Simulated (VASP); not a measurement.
A run of VASP 6.6.1:

File INCAR:

```
SYSTEM = C
PREC = Accurate
ENCUT = 520
EDIFF = 1E-7
ISMEAR = 0
SIGMA = 0.1
LREAL = .FALSE.
LASPH = .TRUE.
NELM = 100
ALGO = Normal
ISIF = 2
LWAVE = .FALSE.
LCHARG = .FALSE.
GGA = PE
NBANDS = 26
```

Contents of KPOINTS:

```
Automatic mesh
0
G
  6 6 4
  0 0 0
```

File POSCAR:

```
C
1.0
    3.9767958140     -2.1347058018      0.0000000000
    3.9767958140      2.1347058018      0.0000000000
    0.0000000000      0.0000000000      4.9363043809
C
8
Direct
    0.3334390543      0.1665658225      0.6250028608
    0.3334341775      0.1665609457      0.1250028608
    0.6665609457      0.8334341775      0.6250028608
    0.8334390543      0.6665658225      0.8749971392
    0.6665658225      0.8334390543      0.1250028608
    0.1665609457      0.3334341775      0.8749971392
    0.8334341775      0.6665609457      0.3749971392
    0.1665658225      0.3334390543      0.3749971392
```

Potentials or basis: VASP PAW PBE potentials, release 64 (C).

Launch:

```console
$ cat potpaw_PBE.64/C/POTCAR > POTCAR
$ mpirun -np 1 vasp_std > vasp.out
```

Hardware: 1 thread of Intel(R) Xeon(R) Platinum 8488C (Sapphire Rapids), on a shared host.

**Question.** How long does it take, and how much memory?

**Answer.** It took 52 s on 1 thread of Intel(R) Xeon(R) Platinum 8488C (Sapphire Rapids), with other jobs on the host, peak memory 0.22 GiB. Counts: scf iterations 13, k points 39.
